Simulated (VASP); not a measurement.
Set up this calculation in VASP 6.6.1, as the native input.

```
Task                   : single point
Functional             : PBE
Potentials or basis    : VASP PAW PBE potentials, release 64 (Ra_sv, B)
Cutoff                 : 500 eV
k mesh                 : 6 × 6 × 4
Occupations            : gaussian, width 0.05 eV
Spin                   : no spin polarisation
Dipole correction      : no
Further INCAR settings : ALGO = Normal; EDIFF = 1e-06; NBANDS = 14
```

The structure of RaB lies in POSCAR:

```
RaB
1.0
    4.5816241591      0.0000000000      0.0000000000
   -2.2908120796      3.9678029124      0.0000000000
    0.0000000000      0.0000000000      4.1476461746
Ra B
1 1
Direct
    0.0000000000      0.0000000000      0.0000000000
    0.6666666667      0.3333333333      0.5000000000
```

These files were run (other wordings do the same):

INCAR

```
SYSTEM = RaB
  ALGO = Normal
  EDIFF = 1E-6
  ENCUT = 500
  GGA = PE
  GGA_COMPAT = .False.
  ISIF = 2
  ISMEAR = 0
  LASPH = .True.
  LCHARG = .False.
  LREAL = .False.
  LWAVE = .False.
  NBANDS = 14
  NELM = 120
  PREC = Accurate
  SIGMA = 0.05
```

KPOINTS

```
k-points
0
Gamma
  6 6 4
  0 0 0
```

Potentials or basis: VASP PAW PBE potentials, release 64 (Ra_sv, B).

Command:

```bash
$ cat potpaw_PBE.64/Ra_sv/POTCAR potpaw_PBE.64/B/POTCAR > POTCAR
$ mpirun -np 1 vasp_std > vasp.out
```

Results of the run:

- Pressure: -3.2 GPa
- Band gap on the k mesh: zero (an odd number of electrons rules out a gap without spin polarisation)

Caveat: the k points lie up to 0.38 Å⁻¹ apart, too coarse for converged energies and pressures of a metal; spin-orbit coupling is left out, which moves the levels of the heavy elements; an odd number of electrons without spin polarisation forces a metal; a magnetic or distorted state may lie lower.

Run time: 36 s on 1 thread of Intel Xeon 8259CL, on a shared host, peak memory 0.2 GiB.
